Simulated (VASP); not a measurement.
Write the native input for VASP 6.6.1 that does the following.

- Task: single point
- Functional: HSE06
- Potentials or basis: VASP PAW PBE potentials, release 64 (Sn_d, S)
- Cutoff: 400 eV
- k mesh: 6 × 6 × 4
- Occupations: gaussian, width 0.01 eV
- Spin: no spin polarisation
- Dipole correction: no
- Grid for exact exchange (PRECFOCK): Normal
- Further INCAR settings: ALGO = Normal; EDIFF = 1e-06; NBANDS = 20
- Share of exact exchange: 0.25
- Screening parameter: 0.2079 1/Å

The system is SnS2.

```
CELL_PARAMETERS angstrom
3.80718 0.00000 0.00000
-1.90359 3.29712 0.00000
0.00000 0.00000 5.74752
ATOMIC_POSITIONS crystal
Sn 0.00000 0.00000 0.00000
S 0.33333 0.66667 0.24575
S 0.66667 0.33333 0.75425
```

This cell differs from its parent crystal: epitaxial xy strain +4.0%.

These files were run (other wordings do the same):

POSCAR

```
SnS2
1.0
    3.8071849988      0.0000000000      0.0000000000
   -1.9035924994      3.2971189259      0.0000000000
    0.0000000000      0.0000000000      5.7475175151
Sn S
1 2
Direct
    0.0000000000      0.0000000000      0.0000000000
    0.3333333333      0.6666666667      0.2457484907
    0.6666666667      0.3333333333      0.7542515093
```

INCAR.step1

```
  ALGO = Normal
  EDIFF = 1E-5
  ENCUT = 400
  GGA = PE
  GGA_COMPAT = F
  ISIF = 2
  ISMEAR = 0
  KPAR = 4
  LASPH = T
  LCHARG = F
  LREAL = F
  LWAVE = T
  NBANDS = 20
  NELM = 120
  PREC = Accurate
  SIGMA = 0.01
```

INCAR.step2

```
  ALGO = Normal
  EDIFF = 1E-6
  ENCUT = 400
  GGA = PE
  GGA_COMPAT = F
  HFSCREEN = 0.2079
  ISIF = 2
  ISMEAR = 0
  ISTART = 1
  KPAR = 4
  LASPH = T
  LCHARG = F
  LHFCALC = T
  LREAL = F
  LWAVE = F
  NBANDS = 20
  NELM = 120
  PREC = Accurate
  PRECFOCK = Normal
  SIGMA = 0.01
```

KPOINTS

```
k-points
0
Gamma
  6 6 4
```

Potentials or basis: VASP PAW PBE potentials, release 64 (Sn_d, S).

The run is started by

```bash
$ cat potpaw_PBE.64/Sn_d/POTCAR potpaw_PBE.64/S/POTCAR > POTCAR
$ cp INCAR.step1 INCAR
$ mpirun -np 4 vasp_std > vasp.out
$ cp INCAR.step2 INCAR
$ mpirun -np 4 vasp_std > vasp.out
```

It gave:

```json
{"Pressure": "-3.9 GPa", "Largest force": "0.276 eV/Å", "Band gap on the k mesh": "1.81 eV"}
```

Caveat: the cell differs from its parent crystal (epitaxial xy strain +4.0%); the stress differs along the axes, from -6 to -0 GPa; the PAW data sets were made with another functional, which shifts forces and pressure a little; spin-orbit coupling is left out, which moves the levels of the heavy elements; this functional lacks dispersion, which binds layers or chains, so the pressure and a relaxed spacing across them are unreliable.

Wall time 18 min on 4 MPI ranks on Intel(R) Xeon(R) Platinum 8259CL CPU @ 2.50GHz (Skylake/Cascade Lake), on a shared host, peak memory 0.29 GiB a rank.
